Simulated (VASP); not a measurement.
Input of a VASP 6.6.1 run:

INCAR

```
SYSTEM = CuAg2Se2
PREC     = Accurate       ! precision mode
ENCUT    = 520            ! plane-wave cutoff, eV
EDIFF    = 1E-6           ! SCF threshold, eV
ISMEAR   = -1             ! smearing method
SIGMA    = 0.0106         ! smearing width, eV
LREAL    = .False.        ! projectors in reciprocal space
LASPH    = .True.         ! aspherical terms in the spheres
NELM     = 150            ! most SCF steps
ALGO     = Normal         ! electronic algorithm
ISIF     = 2              ! what is computed and relaxed
LWAVE    = .False.        ! write WAVECAR
LCHARG   = .False.        ! write CHGCAR
ISPIN    = 2              ! spin polarisation
MAGMOM   = -0.03 0 -0.01 -0.05 -0.07 ! initial moments
LORBIT   = 11             ! projections on sites
LMAXMIX  = 4              ! l up to which the mixer works
LDAU     = .True.         ! DFT+U
LDAUTYPE = 2            
LDAUL    = 2 -1 -1        ! shell
LDAUU    = 3.56 0 0       ! U, eV
LDAUJ    = 0 0 0        
LDAUPRINT= 1            
GGA      = PE             ! functional
ISYM     = 0            
NBANDS   = 34             ! bands
```

File KPOINTS:

```
Automatic mesh
0
Gamma
  5 5 3
  0 0.5 0.5
```

POSCAR

```
CuAg2Se2
1.0
    4.1185130000      0.0139030000      0.0032040000
    0.0137840000      4.0564470000     -0.0010220000
    0.0049250000     -0.0015840000      6.3720120000
Cu Ag Se
1 2 2
Direct
    0.7613950000      0.2744030000      0.8947340000
    0.2856530000      0.2483470000      0.4580840000
    0.7161230000      0.7399240000      0.5332120000
    0.2469260000      0.2569940000      0.8994590000
    0.7873590000      0.7361340000      0.1382470000
```

Potentials or basis: VASP PAW PBE potentials, release 64 (Cu, Ag, Se).

Run with:

```sh
$ cat potpaw_PBE.64/Cu/POTCAR potpaw_PBE.64/Ag/POTCAR potpaw_PBE.64/Se/POTCAR > POTCAR
$ mpirun -np 1 vasp_std > vasp.out
```

(1) Estimate the net moment.

(2) Predict the pressure.

(3) Predict the largest force.

Answers

(1) -0.11 μB per cell.

(2) 6.9 GPa.

(3) 2.455 eV/Å.

Caveat: the stress differs along the axes, from -2 to 22 GPa; forces of over 1 eV/Å act on the atoms, so gaps and moduli don't describe the material at rest.

Cost: the PBE+U single point behind this (5 atoms in its input) took 3.1 min (wall time) on one MPI rank of AMD EPYC 7R43 (Zen 3). The host was shared with other jobs.
